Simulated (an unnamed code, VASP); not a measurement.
**One calculation of CdSe, two programs**

```
Cd Se
1.0
     0.00000    3.06778    3.06778
     3.06778    0.00000    3.06778
     3.06778    3.06778    0.00000
Cd Se
1 1
Direct
  0.00000 0.00000 0.00000
  0.25000 0.25000 0.25000
```

Alike in both runs: task single point; functional HSE06; k mesh 6 × 6 × 6; no spin polarisation.

|  | VASP | unnamed code |
| --- | --- | --- |
| version | VASP 6.6.1 | unnamed code |
| potentials or method | VASP PAW PBE potentials, release 64 (Cd, Se) | plane waves, PAW |
| plane-wave cutoff (eV) | 520 | 420 |
| occupations | gaussian, width 0.01 eV | fixed |
| valence electrons in the cell | 18 | 36 |

```csv
,VASP,unnamed code,unnamed code less VASP
gap on the k mesh at the Fermi level (eV),1.49,1.48,-0.003
pressure (GPa),0.4,0.2,-0.18
```

VASP's potentials hold 18 valence electrons a cell and the unnamed code's 36, so a difference there can come from the potentials and not from the codes. The unnamed code's warnings: stress exchange threshold loose, stress scf threshold loose.

How long it took:

|  | VASP | unnamed code |
| --- | --- | --- |
| wall time | not given | 284 s |
| run on | 1 core | 2 threads |
| processor | Intel Xeon Platinum 8124M (Skylake/Cascade Lake) | not recorded |
| launch command | `mpirun -np 1 vasp_std > vasp.out` | `dft run input.yaml --threads 2 --pin off --max-ram 2211MiB --backend cpu --events-out ev --progress --plain --runs-dir out` |

Each time is that of a single run on a shared host, so it is rough. A time includes anything else that the run computed. The unnamed code was a development build. These times show the scale of the cost.
